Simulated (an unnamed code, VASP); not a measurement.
**MgZn2O3 in VASP and in the unnamed code**

INCAR

```
PREC = Accurate
ENCUT = 520
EDIFF = 1E-6
ISMEAR = 0
SIGMA = 0.02
LREAL = False
LASPH = True
NELM = 80
ALGO = Normal
ISIF = 2
LWAVE = False
LCHARG = False
GGA = PE
NBANDS = 31
```

Contents of KPOINTS:

```
regular mesh
0
Gamma
  12 12 12
```

File POSCAR:

```
MgZn2O3
1.0
   -1.6375777644      1.6375777644      6.8630585034
    1.6375777644     -1.6375777644      6.8630585034
    1.6375777644      1.6375777644     -6.8630585034
Mg Zn O
1 2 3
Direct
    0.5000000000      0.5000000000      0.0000000000
    0.8338746515      0.8338746515      0.0000000000
    0.1661253485      0.1661253485      0.0000000000
    0.4181908643      0.9181908643      0.5000000000
    0.0818091357      0.5818091357      0.5000000000
    0.7500000000      0.2500000000      0.5000000000
```

Input for the unnamed code:

```yaml
crystal:
  lattice:
    - [-1.6375777644, 1.6375777644, 6.8630585034]
    - [1.6375777644, -1.6375777644, 6.8630585034]
    - [1.6375777644, 1.6375777644, -6.8630585034]
  atoms:
    - { symbol: Mg, position: [0.5, 0.5, 0.0] }
    - { symbol: Zn, position: [0.8338746515, 0.8338746515, 0.0] }
    - { symbol: Zn, position: [0.1661253485, 0.1661253485, 0.0] }
    - { symbol: O, position: [0.4181908643, 0.9181908643, 0.5] }
    - { symbol: O, position: [0.0818091357, 0.5818091357, 0.5] }
    - { symbol: O, position: [0.75, 0.25, 0.5] }
basis:
  ecutwfc: 420
kpoints:
  mp_grid: { grid: [12, 12, 12] }
  band_path:
    path:
      - [[0.0, 0.0, 0.0], [0.0, 0.0, 0.5], [0.25, 0.25, 0.25], [0.0, 0.5, 0.0], [0.0, 0.0, 0.0], [0.5, 0.5, -0.5], [0.26423339, 0.73576661, -0.26423339]]
      - [[-0.26423339, 0.26423339, 0.26423339], [0.0, 0.0, 0.0]]
      - [[0.0, 0.0, 0.5], [-0.02846679, 0.02846679, 0.5]]
      - [[0.5, 0.5, -0.02846679], [0.5, 0.5, -0.5]]
    npoints: 14
hamiltonian:
  xc: pbe
scf:
  occupations: { method: gaussian, width: 0.02 }
  n_extra_bands: 15
output:
  forces: true
  stress: true
  eigenvalues: true
  populations: true
  dos: { projected: true, de: 0.02, nscf_kmesh: { grid: [18, 18, 18] } }
  bader: true
  write_density: true
  write_potential: true
  elf: true
  volumetric_format: npy
```

Alike in both runs: task single point; functional PBE; k mesh 12 × 12 × 12; occupations gaussian, width 0.02 eV; no spin polarisation.

|  | VASP | unnamed code |
| --- | --- | --- |
| version | VASP 6.6.1 | unnamed code |
| potentials or method | VASP PAW PBE potentials, release 64 (Mg, Zn, O) | scalar-relativistic, plane waves, PAW |
| plane-wave cutoff (eV) | 520 | 420 |
| valence electrons in the cell | 44 | 52 |

```csv
,VASP,unnamed code,unnamed code less VASP
gap on the k mesh at the Fermi level (eV),1.40,1.41,+0.015
least direct gap on the mesh (eV),1.40,1.41,+0.015
pressure (GPa),0.4,0.0,-0.44
rms of the force components (eV/Å),0.024,0.001,-0.0228
```

Atom by atom the forces differ by 0.025 eV/Å (rms over components). The functional is the same, so the differences come from potentials, cutoffs and numerics. VASP's potentials hold 44 valence electrons a cell and the unnamed code's 52, so a difference there can come from the potentials and not from the codes.

How long it took:

|  | VASP | unnamed code |
| --- | --- | --- |
| wall time | not given | 7.2 min |
| run on | 1 core | 1 thread |
| processor | Intel Xeon Platinum 8259CL (Skylake/Cascade Lake) | Intel Xeon at 2.5 GHz (Skylake/Cascade Lake) |
| launch command | `mpirun -np 1 vasp_std > vasp.out` | `dft run input.yaml --threads 1 --pin off --max-ram 2560MiB --backend cpu --events-out ev --progress --plain --runs-dir out` |

Each run was timed once on a shared host, so it is rough. A time includes anything else that the run computed. The unnamed code was a development build.
